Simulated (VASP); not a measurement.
# BaZrO3 (Pm-3m) in VASP: notebook

BaZrO3 is run at these levels: LDA, PBE; tasks: single point.

Everything below comes from runs of VASP 6.6.1. Logs are shortened: lines on timing, memory, paths and dates and some standing lists are left out, and cuts for length are marked.

### Step 1. The cell of the first run

The structure is cubic, space group Pm-3m (No. 221). The conventional cell has a = 4.181 Å, b = 4.181 Å, c = 4.181 Å, α = 90.00°, β = 90.00°, γ = 90.00°. Ba (site symmetry m-3m) has 12 O at 2.96 Å and 8 Zr at 3.62 Å within 3.9 Å. Within 2.8 Å of Zr (site symmetry m-3m) lie 6 O at 2.09 Å. O (site symmetry 4/mmm) has 2 Zr at 2.09 Å within 2.8 Å.

### Step 2. Single point, LDA

Input file INCAR:

```
  PREC = Accurate
  ENCUT = 600
  EDIFF = 1E-6
  ISMEAR = -1
  SIGMA = 0.05
  LREAL = Auto
  LASPH = True
  NELM = 120
  ALGO = Normal
  ISIF = 2
  LWAVE = False
  LCHARG = False
  NBANDS = 186
  ISYM = 0
  GGA_COMPAT = False
```

Input file KPOINTS:

```
Automatic mesh
0
Gamma
  1 1 1
  0.25 0.25 0.25
```

Input file POSCAR:

```
BaZrO3
1.0
    8.3619610000      0.0000000000      0.0000000000
    0.0000000000      8.3619610000      0.0000000000
    0.0000000000      0.0000000000      8.3619610000
Ba Zr O
8 8 24
Direct
    0.0000000000      0.0000000000      0.0000000000
    0.0000000000      0.0000000000      0.5000000000
    0.0000000000      0.5000000000      0.0000000000
    0.0000000000      0.5000000000      0.5000000000
    0.5000000000      0.0000000000      0.0000000000
    0.5000000000      0.0000000000      0.5000000000
    0.5000000000      0.5000000000      0.0000000000
    0.5000000000      0.5000000000      0.5000000000
    0.2500000000      0.2500000000      0.2500000000
    0.2500000000      0.2500000000      0.7500000000
    0.2500000000      0.7500000000      0.2500000000
    0.2500000000      0.7500000000      0.7500000000
    0.7500000000      0.2500000000      0.2500000000
    0.7500000000      0.2500000000      0.7500000000
    0.7500000000      0.7500000000      0.2500000000
    0.7500000000      0.7500000000      0.7500000000
    0.2500000000      0.2500000000      0.0000000000
    0.2500000000      0.2500000000      0.5000000000
    0.2500000000      0.7500000000      0.0000000000
    0.2500000000      0.7500000000      0.5000000000
    0.7500000000      0.2500000000      0.0000000000
    0.7500000000      0.2500000000      0.5000000000
    0.7500000000      0.7500000000      0.0000000000
    0.7500000000      0.7500000000      0.5000000000
    0.0000000000      0.2500000000      0.2500000000
    0.0000000000      0.2500000000      0.7500000000
    0.0000000000      0.7500000000      0.2500000000
    0.0000000000      0.7500000000      0.7500000000
    0.5000000000      0.2500000000      0.2500000000
    0.5000000000      0.2500000000      0.7500000000
    0.5000000000      0.7500000000      0.2500000000
    0.5000000000      0.7500000000      0.7500000000
    0.2500000000      0.0000000000      0.2500000000
    0.2500000000      0.0000000000      0.7500000000
    0.2500000000      0.5000000000      0.2500000000
    0.2500000000      0.5000000000      0.7500000000
    0.7500000000      0.0000000000      0.2500000000
    0.7500000000      0.0000000000      0.7500000000
    0.7500000000      0.5000000000      0.2500000000
    0.7500000000      0.5000000000      0.7500000000
```

Potentials or basis: VASP PAW LDA potentials, release 64 (Ba_sv, Zr_sv, O).

On the command line:

```bash
$ cat potpaw_LDA.64/Ba_sv/POTCAR potpaw_LDA.64/Zr_sv/POTCAR potpaw_LDA.64/O/POTCAR > POTCAR
$ mpirun -np 1 vasp_std > vasp.out
```

OUTCAR:

```text
PREC = Accurate
   ENCUT = 600
   EDIFF = 1E-6
   ISMEAR = -1
   LREAL = Auto
   LASPH = True
   NELM = 120
   ISIF = 2
   ISYM = 0

 ion  position               nearest neighbor table
   1  0.000  0.000  0.000-  17 2.96  19 2.96  21 2.96  23 2.96  25 2.96  26 2.96  27 2.96  28 2.96
                            33 2.96  34 2.96  37 2.96  38 2.96  13 3.62  14 3.62  15 3.62  16 3.62
   2  0.000  0.000  0.500-  18 2.96  20 2.96  22 2.96  24 2.96  25 2.96  26 2.96  27 2.96  28 2.96
                            33 2.96  34 2.96  37 2.96  38 2.96  13 3.62  14 3.62  15 3.62  16 3.62
   3  0.000  0.500  0.000-  17 2.96  19 2.96  21 2.96  23 2.96  25 2.96  26 2.96  27 2.96  28 2.96
                            35 2.96  36 2.96  39 2.96  40 2.96  13 3.62  14 3.62  15 3.62  16 3.62
   4  0.000  0.500  0.500-  18 2.96  20 2.96  22 2.96  24 2.96  25 2.96  26 2.96  27 2.96  28 2.96
                            35 2.96  36 2.96  39 2.96  40 2.96  13 3.62  14 3.62  15 3.62  16 3.62
   5  0.500  0.000  0.000-  17 2.96  19 2.96  21 2.96  23 2.96  29 2.96  30 2.96  31 2.96  32 2.96
                            33 2.96  34 2.96  37 2.96  38 2.96  13 3.62  14 3.62  15 3.62  16 3.62
   6  0.500  0.000  0.500-  18 2.96  20 2.96  22 2.96  24 2.96  29 2.96  30 2.96  31 2.96  32 2.96
                            33 2.96  34 2.96  37 2.96  38 2.96  13 3.62  14 3.62  15 3.62  16 3.62
   7  0.500  0.500  0.000-  17 2.96  19 2.96  21 2.96  23 2.96  29 2.96  30 2.96  31 2.96  32 2.96
                            35 2.96  36 2.96  39 2.96  40 2.96  13 3.62  14 3.62  15 3.62  16 3.62
   8  0.500  0.500  0.500-  18 2.96  20 2.96  22 2.96  24 2.96  29 2.96  30 2.96  31 2.96  32 2.96
                            35 2.96  36 2.96  39 2.96  40 2.96  13 3.62  14 3.62  15 3.62  16 3.62
   9  0.250  0.250  0.250-  17 2.09  18 2.09  25 2.09  29 2.09  33 2.09  35 2.09   7 3.62   8 3.62
                             1 3.62   2 3.62   3 3.62   4 3.62   5 3.62   6 3.62
  10  0.250  0.250  0.750-  17 2.09  18 2.09  26 2.09  30 2.09  34 2.09  36 2.09   7 3.62   8 3.62
                             1 3.62   2 3.62   3 3.62   4 3.62   5 3.62   6 3.62
  11  0.250  0.750  0.250-  19 2.09  20 2.09  27 2.09  31 2.09  33 2.09  35 2.09   7 3.62   8 3.62
                             1 3.62   2 3.62   3 3.62   4 3.62   5 3.62   6 3.62
  12  0.250  0.750  0.750-  19 2.09  20 2.09  28 2.09  32 2.09  34 2.09  36 2.09   7 3.62   8 3.62
                             1 3.62   2 3.62   3 3.62   4 3.62   5 3.62   6 3.62
  13  0.750  0.250  0.250-  21 2.09  22 2.09  25 2.09  29 2.09  37 2.09  39 2.09   7 3.62   8 3.62
                             1 3.62   2 3.62   3 3.62   4 3.62   5 3.62   6 3.62
  14  0.750  0.250  0.750-  21 2.09  22 2.09  26 2.09  30 2.09  38 2.09  40 2.09   7 3.62   8 3.62
                             1 3.62   2 3.62   3 3.62   4 3.62   5 3.62   6 3.62
  15  0.750  0.750  0.250-  23 2.09  24 2.09  27 2.09  31 2.09  37 2.09  39 2.09   7 3.62   8 3.62
                             1 3.62   2 3.62   3 3.62   4 3.62   5 3.62   6 3.62
  16  0.750  0.750  0.750-  23 2.09  24 2.09  28 2.09  32 2.09  38 2.09  40 2.09   7 3.62   8 3.62
                             1 3.62   2 3.62   3 3.62   4 3.62   5 3.62   6 3.62
  17  0.250  0.250  0.000-   9 2.09  10 2.09   5 2.96   7 2.96   1 2.96   3 2.96
  18  0.250  0.250  0.500-   9 2.09  10 2.09   6 2.96   8 2.96   2 2.96   4 2.96
  19  0.250  0.750  0.000-  11 2.09  12 2.09   5 2.96   7 2.96   1 2.96   3 2.96
  20  0.250  0.750  0.500-  11 2.09  12 2.09   6 2.96   8 2.96   2 2.96   4 2.96
  21  0.750  0.250  0.000-  13 2.09  14 2.09   5 2.96   7 2.96   1 2.96   3 2.96
  22  0.750  0.250  0.500-  13 2.09  14 2.09   6 2.96   8 2.96   2 2.96   4 2.96
[... 16 lines left out ...]
  39  0.750  0.500  0.250-  13 2.09  15 2.09   7 2.96   8 2.96   3 2.96   4 2.96
  40  0.750  0.500  0.750-  14 2.09  16 2.09   7 2.96   8 2.96   3 2.96   4 2.96

IMPORTANT INFORMATION: All symmetrisations will be switched off!
NOSYMM: (Re-)initialisation of all symmetry stuff for point group C_1.

----------------------------------------------------------------------------------------

                                     Primitive cell

  volume of cell :     584.6883

  direct lattice vectors                    reciprocal lattice vectors
     8.361961000  0.000000000  0.000000000     0.119589173  0.000000000  0.000000000
     0.000000000  8.361961000  0.000000000     0.000000000  0.119589173  0.000000000
     0.000000000  0.000000000  8.361961000     0.000000000  0.000000000  0.119589173

  length of vectors
     8.361961000  8.361961000  8.361961000     0.119589173  0.119589173  0.119589173

  position of ions in fractional coordinates (direct lattice)
     0.000000000  0.000000000  0.000000000
     0.000000000  0.000000000  0.500000000
     0.000000000  0.500000000  0.000000000
     0.000000000  0.500000000  0.500000000
     0.500000000  0.000000000  0.000000000
     0.500000000  0.000000000  0.500000000
[... 32 lines left out ...]
     0.750000000  0.500000000  0.250000000
     0.750000000  0.500000000  0.750000000

  ion indices of the primitive-cell ions
   primitive index   ion index
                 1           1
                 2           2
                 3           3
                 4           4
                 5           5
                 6           6
[... 32 lines left out ...]
                39          39
                40          40

----------------------------------------------------------------------------------------

 KPOINTS: Automatic mesh

Automatic generation of k-mesh.
 Grid dimensions read from file:
 generate k-points for:    1    1    1

 Generating k-lattice:

  Cartesian coordinates                     Fractional coordinates (reciprocal lattice)
     0.119589173  0.000000000  0.000000000     1.000000000  0.000000000  0.000000000
     0.000000000  0.119589173  0.000000000     0.000000000  1.000000000  0.000000000
     0.000000000  0.000000000  0.119589173     0.000000000  0.000000000  1.000000000

  Length of vectors
     0.119589173  0.119589173  0.119589173

  Shift w.r.t. Gamma in fractional coordinates (k-lattice)
     0.250000000  0.250000000  0.250000000

 Subroutine IBZKPT returns following result:
 ===========================================

 Found      4 irreducible k-points:

 Following reciprocal coordinates:
            Coordinates               Weight
  0.250000  0.250000  0.250000      2.000000
 -0.250000  0.250000  0.250000      2.000000
 -0.250000 -0.250000  0.250000      2.000000
  0.250000 -0.250000  0.250000      2.000000
   k-points           NKPTS =      4   k-points in BZ     NKDIM =      4   number of bands    NBANDS=    186
   number of dos      NEDOS =    301   number of ions     NIONS =     40
   total plane-waves  NPLWV = 343000
   dimension x,y,z NGX =    70 NGY =   70 NGZ =   70
   dimension x,y,z NGXF=   140 NGYF=  140 NGZF=  140
   ions per type =               8   8  24
   NGX,Y,Z   is equivalent  to a cutoff of  13.92, 13.92, 13.92 a.u.
   NGXF,Y,Z  is equivalent  to a cutoff of  27.83, 27.83, 27.83 a.u.
 SYSTEM =  unknown system
   PREC   = accura    normal or accurate (medium, high low for compatibility)
   ISTART =      0    job   : 0-new  1-cont  2-samecut
   ICHARG =      2    charge: 1-file 2-atom 10-const
   ISPIN  =      1    spin polarized calculation?
   LNONCOLLINEAR =      F non collinear calculations
   LSORBIT =      F    spin-orbit coupling
   LASPH  =      T    aspherical Exc in radial PAW
   ENCUT  =  600.0 eV  44.10 Ry    6.64 a.u.  16.70 16.70 16.70*2*pi/ulx,y,z
   NELM   =    120;   NELMIN=  2; NELMDL= -5     # of ELM steps
   EDIFF  = 0.1E-05   stopping-criterion for ELM
   LREAL  =      T    real-space projection
   EDIFFG = 0.1E-04   stopping-criterion for IOM
   NSW    =      0    number of steps for IOM
   IBRION =     -1    ionic relax: 0-MD 1-quasi-New 2-CG
   NFREE  =      0    steps in history (QN), initial steepest desc. (CG)
   ISIF   =      2    stress and relaxation
   ISYM   =      0    0-nonsym 1-usesym 2-fastsym
   POTIM  = 0.5000    time-step for ionic-motion
   TEBEG  =    0.0;   TEEND  =   0.0 temperature during run
   PSTRESS=    0.0 pullay stress
   NELECT =     320.0000    total number of electrons
   NUPDOWN=      -1.0000    fix difference up-down
   EMIN   =  10.00;   EMAX   =-10.00  energy-range for DOS
   EFERMI =   0.00;   METHOD = LEGACY
   ISMEAR =    -1;   SIGMA  =   0.05  broadening in eV -4-tet -1-fermi 0-gaus
   EFERMI_NEDOS =   21; number of points for ismear=-14 and -15
   IALGO  =     38    algorithm
   IMIX   =      4    mixing-type and parameters
     AMIX     =   0.40;   BMIX     =  1.00
     AMIX_MAG =   1.60;   BMIX_MAG =  1.00
  volume/ion in A,a.u.               =      14.62        98.64
  Fermi-wavevector in a.u.,A,eV,Ry     =   1.339111  2.530553 24.398228  1.793219
  Thomas-Fermi vector in A             =   2.467529
   LORBIT       =      0    0 simple, 1 ext, 2 COOP (PROOUT), +10 PAW based schemes
   GGA     = CA    functional components
   LHFCALC =     F    Hartree Fock is set to
   AEXX    =    0.0000 exact exchange contribution
   IVDW    =     0    specifies the selected vdW correction
   LEPSILON=     F    determine dielectric tensor
   LRPA    =     F    only Hartree local field effects (RPA)
 non-spin polarized calculation
  energy-cutoff  :      600.00
  volume of cell :      584.69
 maximum number of plane-waves:     19516
 NGX is ok and might be reduce to    70
   NGX = 33   NGY = 33   NGZ = 33

 number of electron     320.0000095 magnetization

 Free energy of the ion-electron system (eV)
  ---------------------------------------------------
  ext. energy  EPLUGINS =         0.00000000
  ---------------------------------------------------
  free energy    TOTEN  =      -366.00594669 eV

  energy without entropy =     -366.00594669  energy(sigma->0) =     -366.00594669

 E-fermi :   4.6738     XC(G=0): -11.2743

 val. band max:        3.3557262365   @ k =   0.2500  -0.2500   0.2500
 cond. band min:       7.2810949856   @ k =   0.2500   0.2500   0.2500
 fundamental gap:      3.9253687491
 Fermi energy:         4.6737502193

 k-point     1 :       0.2500    0.2500    0.2500
  band No.  band energies     occupation
      1     -43.0829      2.00000
      2     -43.0804      2.00000
      3     -43.0804      2.00000
      4     -43.0803      2.00000
      5     -43.0778      2.00000
      6     -43.0778      2.00000
[... 164 lines left out ...]
    171       8.8498      0.00000
    172       8.8700      0.00000

 k-point     2 :      -0.2500    0.2500    0.2500
  band No.  band energies     occupation
      1     -43.0829      2.00000
      2     -43.0804      2.00000
      3     -43.0804      2.00000
      4     -43.0803      2.00000
      5     -43.0778      2.00000
      6     -43.0778      2.00000
[... 164 lines left out ...]
    171       8.8498      0.00000
    172       8.8700      0.00000

 k-point     3 :      -0.2500   -0.2500    0.2500
  band No.  band energies     occupation
      1     -43.0829      2.00000
      2     -43.0804      2.00000
      3     -43.0804      2.00000
      4     -43.0803      2.00000
      5     -43.0778      2.00000
      6     -43.0778      2.00000
[... 164 lines left out ...]
    171       8.8498      0.00000
    172       8.8700      0.00000

 k-point     4 :       0.2500   -0.2500    0.2500
  band No.  band energies     occupation
      1     -43.0829      2.00000
      2     -43.0804      2.00000
      3     -43.0804      2.00000
      4     -43.0803      2.00000
      5     -43.0778      2.00000
      6     -43.0778      2.00000
[... 164 lines left out ...]
    171       8.8498      0.00000
    172       8.8700      0.00000
 [bands above 172 left out]

------------------------ aborting loop because EDIFF is reached ----------------------------------------

  FORCE on cell =-STRESS in cart. coord.  units (eV):
  Direction    XX          YY          ZZ          XY          YZ          ZX
  --------------------------------------------------------------------------------------
  -------------------------------------------------------------------------------------
  Total      -10.2350298    -10.2360462    -10.2355888      0.0000280      0.0000135     -0.0000228
  in kB      -28.0462810    -28.0490661    -28.0478128      0.0000767      0.0000370     -0.0000625
  external PRESSURE =     -28.0477200 kB  Pullay stress =       0.0000000 kB

 VOLUME and BASIS-vectors are now :
 -----------------------------------------------------------------------------
  energy-cutoff  :      600.00
  volume of cell :      584.69
      direct lattice vectors                 reciprocal lattice vectors
     8.361961000  0.000000000  0.000000000     0.119589173  0.000000000  0.000000000
     0.000000000  8.361961000  0.000000000     0.000000000  0.119589173  0.000000000
     0.000000000  0.000000000  8.361961000     0.000000000  0.000000000  0.119589173

 POSITION                                       TOTAL-FORCE (eV/Angst)
 -----------------------------------------------------------------------------------
      0.00000      0.00000      0.00000        -0.000010     -0.000002     -0.000003
      0.00000      0.00000      4.18098         0.000012      0.000013      0.000003
      0.00000      4.18098      0.00000        -0.000009      0.000004     -0.000004
      0.00000      4.18098      4.18098         0.000009     -0.000010      0.000007
      4.18098      0.00000      0.00000         0.000011     -0.000016     -0.000001
      4.18098      0.00000      4.18098        -0.000008      0.000009      0.000002
[... 32 lines left out ...]
      6.27147      4.18098      2.09049         0.000005     -0.000003      0.000001
      6.27147      4.18098      6.27147         0.000002      0.000001     -0.000007
 -----------------------------------------------------------------------------------
    total drift:                                0.000009      0.000007      0.000007

  FREE ENERGIE OF THE ION-ELECTRON SYSTEM (eV)
  ---------------------------------------------------
  free  energy   TOTEN  =      -366.0059466894 eV

  energy  without entropy=     -366.0059466894  energy(sigma->0) =     -366.00594669
```

Wall time 24 min (1 thread of Oxide Virtual Turin-like, shared host); peak memory 0.68 GiB.

Results:

```yaml
Free_energy: -366.0059 eV
Pressure: -2.8 GPa
Band_gap_on_the_k_mesh: 3.93 eV
```

Caveat: spin-orbit coupling is left out, which moves the levels of the heavy elements; a shifted mesh leaves out Γ, where band edges can lie. A k mesh can miss the band edges.

### Step 3. Single point, PBE

Input file INCAR:

```
SYSTEM = BaZrO3
ALGO = Normal ; EDIFF = 1E-6
ENCUT = 600 ; GGA = PE
GGA_COMPAT = .False. ; ISIF = 2
ISMEAR = -1 ; ISYM = 0
LASPH = .True. ; LCHARG = .False.
LREAL = Auto ; LWAVE = .False.
NBANDS = 186 ; NELM = 120
PREC = Accurate ; SIGMA = 0.05
```

KPOINTS is that of step 2.

POSCAR is that of step 2.

Potentials or basis: VASP PAW PBE potentials, release 64 (Ba_sv, Zr_sv, O).

On the command line:

```bash
$ cat potpaw_PBE.64/Ba_sv/POTCAR potpaw_PBE.64/Zr_sv/POTCAR potpaw_PBE.64/O/POTCAR > POTCAR
$ mpirun -np 1 vasp_std > vasp.out
```

Run time: 24 min. Hardware: 1 thread of Oxide Virtual Turin-like, shared host; peak memory 0.87 GiB.

The run converged. Its results:

| Property | Result |
| --- | --- |
| Free energy | -333.4759 eV |
| Pressure | 6.2 GPa |
| Band gap on the k mesh | 4.03 eV |

Levels at points of the mesh, in eV from the valence-band top:
| k point | band 156 | band 157 | band 158 | band 159 | band 160 | band 161 | band 162 | band 163 | band 164 | band 165 |
| --- | --- | --- | --- | --- | --- | --- | --- | --- | --- | --- |
| (0.25, 0.25, 0.25) | -0.17 | -0.07 | -0.07 | -0.07 | 0.00 | 4.03 | 4.03 | 4.06 | 4.34 | 4.34 |

Caveat: the cell stands under pressure; spin-orbit coupling is left out, which moves the levels of the heavy elements; a shifted mesh leaves out Γ, where band edges can lie. A k mesh can miss the band edges.
